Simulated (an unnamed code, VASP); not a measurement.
# Two plane-wave programs on CdS

The input POSCAR:

```
CdS
1.0
    4.1646212372      0.0000000000      0.0000000000
   -2.0823106186      3.6066677886      0.0000000000
    0.0000000000      0.0000000000      6.7659754123
Cd S
2 2
Direct
    0.3333333333      0.6666666667     -0.0009650885
    0.6666666667      0.3333333333      0.4990349115
    0.3333333333      0.6666666667      0.3759650885
    0.6666666667      0.3333333333      0.8759650885
```

File INCAR.step1:

```
PREC = Accurate
ENCUT = 520
EDIFF = 1E-5
ISMEAR = 0
SIGMA = 0.01
LREAL = F
LASPH = T
NELM = 60
ALGO = Normal
ISIF = 2
LWAVE = T
GGA = PE
NBANDS = 26
KPAR = 2
```

The input INCAR.step2:

```
PREC = Accurate
ENCUT = 520
EDIFF = 1E-6
ISMEAR = 0
SIGMA = 0.01
LREAL = F
LASPH = T
NELM = 60
ALGO = Normal
ISIF = 2
LWAVE = F
LCHARG = T
GGA = PE
LHFCALC = T
HFSCREEN = 0.2079
PRECFOCK = Normal
LVHAR = T
ISTART = 1
NBANDS = 26
KPAR = 2
```

KPOINTS

```
regular mesh
0
Gamma
  6 6 2
```

Input for the unnamed code:

```yaml
crystal:
  lattice:
    - [4.1646212372, 0.0, 0.0]
    - [-2.0823106186, 3.6066677886, 0.0]
    - [0.0, 0.0, 6.7659754123]
  atoms:
    - { symbol: Cd, position: [0.3333333333, 0.6666666667, -0.0009650885] }
    - { symbol: Cd, position: [0.6666666667, 0.3333333333, 0.4990349115] }
    - { symbol: S, position: [0.3333333333, 0.6666666667, 0.3759650885] }
    - { symbol: S, position: [0.6666666667, 0.3333333333, 0.8759650885] }
kpoints:
  mp_grid: { grid: [6, 6, 2] }
hamiltonian:
  xc: hse06
scf:
  occupations: { method: fixed }
  n_extra_bands: 5
  mixing: { ndim: 30 }
  max_iter: 61
output:
  forces: true
  stress: true
  eigenvalues: true
```

Alike in both runs: task single point; functional HSE06; k mesh 6 × 6 × 2; no spin polarisation.

```csv
,VASP,unnamed code
version,VASP 6.6.1,unnamed code
potentials or method,"VASP PAW PBE potentials, release 64 (Cd, S)",plane waves
plane-wave cutoff (eV),520,420
occupations,"gaussian, width 0.01 eV",fixed
valence electrons in the cell,36,52
```

```csv
,VASP,unnamed code,unnamed code less VASP
gap on the k mesh at the Fermi level (eV),2.19,2.19,-0.003
pressure (GPa),0.5,0.2,-0.29
```

VASP's potentials hold 36 valence electrons a cell and the unnamed code's 52, so a difference there can come from the potentials and not from the codes. The unnamed code's warnings: stress exchange threshold loose, stress scf threshold loose.

The k mesh is coarse, so the values compare programs but aren't converged.

Time and hardware:

|  | unnamed code | VASP |
| --- | --- | --- |
| wall time | 35 s | not given |
| run on | 4 threads | 2 cores (one MPI rank each) |
| processor | Arm Neoverse N1 | Intel Xeon 6975P-C (Granite Rapids) |
| launch command | `dft run input.yaml --threads 4 --pin off --max-ram 3686MiB --backend cpu --events-out ev --progress --plain --runs-dir out` | `mpirun -np 2 vasp_std > vasp.out` |

Each time is that of a single run on a host shared with other jobs, which can slow it. A run may also have computed things that aren't shown. The unnamed code was a development build. These times show the scale of the cost.
